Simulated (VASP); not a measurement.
# Rb3Sr (Pm-3m) in VASP: single point with PBE

Aim: the single point of Rb3Sr with PBE.

Program: VASP 6.6.1. These are calculated values, not measurements. Logs are shortened: lines on timing, memory, paths and dates and some standing lists are left out, and cuts for length are marked.

## 1. The cell of the first run

It takes space group Pm-3m (No. 221, cubic). The conventional cell has a = 6.829 Å, b = 6.829 Å, c = 6.829 Å, α = 90.00°, β = 90.00°, γ = 90.00°.

## 2. Single point, PBE

Contents of INCAR:

```
SYSTEM = Rb3Sr
PREC = Accurate
ENCUT = 500
EDIFF = 1E-6
ISMEAR = 1
SIGMA = 0.1
LREAL = .FALSE.
LASPH = .TRUE.
NELM = 120
ALGO = Normal
ISIF = 2
LWAVE = .FALSE.
LCHARG = .FALSE.
GGA = PE
NBANDS = 26
GGA_COMPAT = .FALSE.
```

Contents of KPOINTS:

```
Automatic mesh
0
G
  4 4 4
  0 0 0
```

Contents of POSCAR:

```
Rb3Sr
1.0
    6.8286380000      0.0000000000      0.0000000000
    0.0000000000      6.8286380000      0.0000000000
    0.0000000000      0.0000000000      6.8286380000
Rb Sr
3 1
Direct
    0.5000000000      0.0000000000      0.0000000000
    0.0000000000      0.5000000000      0.0000000000
    0.0000000000      0.0000000000      0.5000000000
    0.5000000000      0.5000000000      0.5000000000
```

Potentials or basis: VASP PAW PBE potentials, release 64 (Rb_sv, Sr_sv).

The run is started by

```sh
cat potpaw_PBE.64/Rb_sv/POTCAR potpaw_PBE.64/Sr_sv/POTCAR > POTCAR
mpirun -np 1 vasp_std > vasp.out
```

OUTCAR:

```text
SYSTEM = Rb3Sr
   PREC = Accurate
   ENCUT = 500
   EDIFF = 1E-6
   ISMEAR = 1
   LREAL = .FALSE.
   LASPH = .TRUE.
   NELM = 120
   ISIF = 2
   GGA = PE

 ion  position               nearest neighbor table
   1  0.500  0.000  0.000-   2 4.83   3 4.83   4 4.83   3 4.83   4 4.83   2 4.83   4 4.83   4 4.83
                             2 4.83   3 4.83   3 4.83   2 4.83
   2  0.000  0.500  0.000-   1 4.83   3 4.83   4 4.83   3 4.83   4 4.83   1 4.83   3 4.83   3 4.83
                             1 4.83   4 4.83   4 4.83   1 4.83
   3  0.000  0.000  0.500-   1 4.83   2 4.83   4 4.83   1 4.83   2 4.83   2 4.83   4 4.83   2 4.83
                             1 4.83   4 4.83   1 4.83   4 4.83
   4  0.500  0.500  0.500-   1 4.83   2 4.83   3 4.83   1 4.83   2 4.83   1 4.83   3 4.83   1 4.83
                             2 4.83   3 4.83   2 4.83   3 4.83

  LATTYP: Found a simple cubic cell.
 ALAT       =     6.8286380000

  Lattice vectors:

 A1 = (   6.8286380000,   0.0000000000,   0.0000000000)
 A2 = (   0.0000000000,   6.8286380000,   0.0000000000)
 A3 = (   0.0000000000,   0.0000000000,   6.8286380000)

Analysis of symmetry for initial positions (statically):
=====================================================================
 Subroutine PRICEL returns:
 Original cell was already a primitive cell.

 Routine SETGRP: Setting up the symmetry group for a
 simple cubic supercell.

 Subroutine GETGRP returns: Found 48 space group operations
 (whereof 48 operations were pure point group operations)
 out of a pool of 48 trial point group operations.

The static configuration has the point symmetry O_h .

Analysis of symmetry for dynamics (positions and initial velocities):
=====================================================================
 Subroutine PRICEL returns:
 Original cell was already a primitive cell.

 Routine SETGRP: Setting up the symmetry group for a
 simple cubic supercell.

 Subroutine GETGRP returns: Found 48 space group operations
 (whereof 48 operations were pure point group operations)
 out of a pool of 48 trial point group operations.

The dynamic configuration has the point symmetry O_h .

 Subroutine INISYM returns: Found 48 space group operations
 (whereof 48 operations are pure point group operations),
 and found     1 'primitive' translations

----------------------------------------------------------------------------------------

                                     Primitive cell

  volume of cell :     318.4214

  direct lattice vectors                    reciprocal lattice vectors
     6.828638000  0.000000000  0.000000000     0.146442087  0.000000000  0.000000000
     0.000000000  6.828638000  0.000000000     0.000000000  0.146442087  0.000000000
     0.000000000  0.000000000  6.828638000     0.000000000  0.000000000  0.146442087

  length of vectors
     6.828638000  6.828638000  6.828638000     0.146442087  0.146442087  0.146442087

  position of ions in fractional coordinates (direct lattice)
     0.500000000  0.000000000  0.000000000
     0.000000000  0.500000000  0.000000000
     0.000000000  0.000000000  0.500000000
     0.500000000  0.500000000  0.500000000

  ion indices of the primitive-cell ions
   primitive index   ion index
                 1           1
                 2           2
                 3           3
                 4           4

----------------------------------------------------------------------------------------

 KPOINTS: Automatic mesh

Automatic generation of k-mesh.
 Grid dimensions read from file:
 generate k-points for:    4    4    4

 Generating k-lattice:

  Cartesian coordinates                     Fractional coordinates (reciprocal lattice)
     0.036610522  0.000000000  0.000000000     0.250000000  0.000000000  0.000000000
     0.000000000  0.036610522  0.000000000     0.000000000  0.250000000  0.000000000
     0.000000000  0.000000000  0.036610522     0.000000000  0.000000000  0.250000000

  Length of vectors
     0.036610522  0.036610522  0.036610522

  Shift w.r.t. Gamma in fractional coordinates (k-lattice)
     0.000000000  0.000000000  0.000000000

 Subroutine IBZKPT returns following result:
 ===========================================

 Found     10 irreducible k-points:

 Following reciprocal coordinates:
            Coordinates               Weight
  0.000000  0.000000  0.000000      1.000000
  0.250000  0.000000  0.000000      6.000000
  0.500000  0.000000  0.000000      3.000000
  0.250000  0.250000  0.000000     12.000000
  0.500000  0.250000  0.000000     12.000000
  0.500000  0.500000  0.000000      3.000000
  0.250000  0.250000  0.250000      8.000000
  0.500000  0.250000  0.250000     12.000000
  0.500000  0.500000  0.250000      6.000000
  0.500000  0.500000  0.500000      1.000000
   k-points           NKPTS =     10   k-points in BZ     NKDIM =     10   number of bands    NBANDS=     26
   number of dos      NEDOS =    301   number of ions     NIONS =      4
   total plane-waves  NPLWV = 125000
   dimension x,y,z NGX =    50 NGY =   50 NGZ =   50
   dimension x,y,z NGXF=   100 NGYF=  100 NGZF=  100
   ions per type =               3   1
   NGX,Y,Z   is equivalent  to a cutoff of  12.17, 12.17, 12.17 a.u.
   NGXF,Y,Z  is equivalent  to a cutoff of  24.35, 24.35, 24.35 a.u.
 SYSTEM =  Rb3Sr
   PREC   = accura    normal or accurate (medium, high low for compatibility)
   ISTART =      0    job   : 0-new  1-cont  2-samecut
   ICHARG =      2    charge: 1-file 2-atom 10-const
   ISPIN  =      1    spin polarized calculation?
   LNONCOLLINEAR =      F non collinear calculations
   LSORBIT =      F    spin-orbit coupling
   LASPH  =      T    aspherical Exc in radial PAW
   ENCUT  =  500.0 eV  36.75 Ry    6.06 a.u.  12.45 12.45 12.45*2*pi/ulx,y,z
   NELM   =    120;   NELMIN=  2; NELMDL= -5     # of ELM steps
   EDIFF  = 0.1E-05   stopping-criterion for ELM
   LREAL  =      F    real-space projection
   EDIFFG = 0.1E-04   stopping-criterion for IOM
   NSW    =      0    number of steps for IOM
   IBRION =     -1    ionic relax: 0-MD 1-quasi-New 2-CG
   NFREE  =      0    steps in history (QN), initial steepest desc. (CG)
   ISIF   =      2    stress and relaxation
   ISYM   =      2    0-nonsym 1-usesym 2-fastsym
   POTIM  = 0.5000    time-step for ionic-motion
   TEBEG  =    0.0;   TEEND  =   0.0 temperature during run
   PSTRESS=    0.0 pullay stress
   NELECT =      37.0000    total number of electrons
   NUPDOWN=      -1.0000    fix difference up-down
   EMIN   =  10.00;   EMAX   =-10.00  energy-range for DOS
   EFERMI =   0.00;   METHOD = LEGACY
   ISMEAR =     1;   SIGMA  =   0.10  broadening in eV -4-tet -1-fermi 0-gaus
   EFERMI_NEDOS =   21; number of points for ismear=-14 and -15
   IALGO  =     38    algorithm
   IMIX   =      4    mixing-type and parameters
     AMIX     =   0.40;   BMIX     =  1.00
     AMIX_MAG =   1.60;   BMIX_MAG =  1.00
  volume/ion in A,a.u.               =      79.61       537.20
  Fermi-wavevector in a.u.,A,eV,Ry     =   0.798867  1.509640  8.683088  0.638189
  Thomas-Fermi vector in A             =   1.905861
   LORBIT       =      0    0 simple, 1 ext, 2 COOP (PROOUT), +10 PAW based schemes
   GGA     = PE    functional components
   LHFCALC =     F    Hartree Fock is set to
   AEXX    =    0.0000 exact exchange contribution
   IVDW    =     0    specifies the selected vdW correction
   LEPSILON=     F    determine dielectric tensor
   LRPA    =     F    only Hartree local field effects (RPA)
 non-spin polarized calculation
 Methfessel and Paxton  Order N= 1 SIGMA  =   0.10
  energy-cutoff  :      500.00
  volume of cell :      318.42
 maximum number of plane-waves:      8217
 NGX is ok and might be reduce to    50

 number of electron      36.9999999 magnetization

 Free energy of the ion-electron system (eV)
  ---------------------------------------------------
  ext. energy  EPLUGINS =         0.00000000
  ---------------------------------------------------
  free energy    TOTEN  =        -3.92254093 eV

  energy without entropy =       -3.92466767  energy(sigma->0) =       -3.92324984

 E-fermi :   0.2773     XC(G=0):  -5.9337

 val. band max:        0.1533929016   @ k =   0.2500   0.2500   0.0000
 cond. band min:       0.2942461753   @ k =   0.5000   0.5000   0.5000
 fundamental gap:      0.1408532737
 Fermi energy:         0.2772866383

 k-point     1 :       0.0000    0.0000    0.0000
  band No.  band energies     occupation
      1     -37.4433      2.00000
      2     -28.2960      2.00000
      3     -28.2887      2.00000
      4     -28.2887      2.00000
      5     -19.3785      2.00000
      6     -19.3785      2.00000
[... 18 lines left out ...]
     25       1.5641     -0.00000
     26       1.5641     -0.00000

 k-point     2 :       0.2500    0.0000    0.0000
  band No.  band energies     occupation
      1     -37.4433      2.00000
      2     -28.2951      2.00000
      3     -28.2897      2.00000
      4     -28.2887      2.00000
      5     -19.3786      2.00000
      6     -19.3785      2.00000
[... 18 lines left out ...]
     25       1.5587     -0.00000
     26       1.9188     -0.00000

 k-point     3 :       0.5000    0.0000    0.0000
  band No.  band energies     occupation
      1     -37.4433      2.00000
      2     -28.2936      2.00000
      3     -28.2911      2.00000
      4     -28.2887      2.00000
      5     -19.3787      2.00000
      6     -19.3785      2.00000
[... 166 lines left out ...]
 k-point     9 :       0.5000    0.5000    0.2500
  band No.  band energies     occupation
      1     -37.4433      2.00000
      2     -28.2911      2.00000
      3     -28.2911      2.00000
      4     -28.2911      2.00000
      5     -19.3787      2.00000
      6     -19.3787      2.00000
[... 18 lines left out ...]
     25       2.0520     -0.00000
     26       2.2079     -0.00000

 k-point    10 :       0.5000    0.5000    0.5000
  band No.  band energies     occupation
      1     -37.4433      2.00000
      2     -28.2911      2.00000
      3     -28.2911      2.00000
      4     -28.2911      2.00000
      5     -19.3787      2.00000
      6     -19.3787      2.00000
[... 18 lines left out ...]
     25       2.1570     -0.00000
     26       2.1570     -0.00000

------------------------ aborting loop because EDIFF is reached ----------------------------------------

  FORCE on cell =-STRESS in cart. coord.  units (eV):
  Direction    XX          YY          ZZ          XY          YZ          ZX
  --------------------------------------------------------------------------------------
  -------------------------------------------------------------------------------------
  Total        0.0289228      0.0289228      0.0289228      0.0000000      0.0000000     -0.0000000
  in kB        0.1455285      0.1455285      0.1455285      0.0000000      0.0000000     -0.0000000
  external PRESSURE =       0.1455285 kB  Pullay stress =       0.0000000 kB

 VOLUME and BASIS-vectors are now :
 -----------------------------------------------------------------------------
  energy-cutoff  :      500.00
  volume of cell :      318.42
      direct lattice vectors                 reciprocal lattice vectors
     6.828638000  0.000000000  0.000000000     0.146442087  0.000000000  0.000000000
     0.000000000  6.828638000  0.000000000     0.000000000  0.146442087  0.000000000
     0.000000000  0.000000000  6.828638000     0.000000000  0.000000000  0.146442087

 POSITION                                       TOTAL-FORCE (eV/Angst)
 -----------------------------------------------------------------------------------
      3.41432      0.00000      0.00000         0.000000      0.000000      0.000000
      0.00000      3.41432      0.00000         0.000000      0.000000      0.000000
      0.00000      0.00000      3.41432         0.000000      0.000000      0.000000
      3.41432      3.41432      3.41432         0.000000      0.000000      0.000000
 -----------------------------------------------------------------------------------
    total drift:                                0.000000      0.000000     -0.000000

  FREE ENERGIE OF THE ION-ELECTRON SYSTEM (eV)
  ---------------------------------------------------
  free  energy   TOTEN  =        -3.9225409296 eV

  energy  without entropy=       -3.9246676732  energy(sigma->0) =       -3.92324984
```

Run time: 84 s. Hardware: 1 thread of Intel Xeon (Emerald Rapids), shared host; peak memory 0.38 GiB.

What came out:

```
Free energy            : -3.9225 eV
Pressure               : 0.0 GPa
Band gap on the k mesh : zero (an odd number of electrons rules out a gap without spin polarisation)
```

The gap in the log of VASP goes by the Fermi energy; the results here count the filled bands.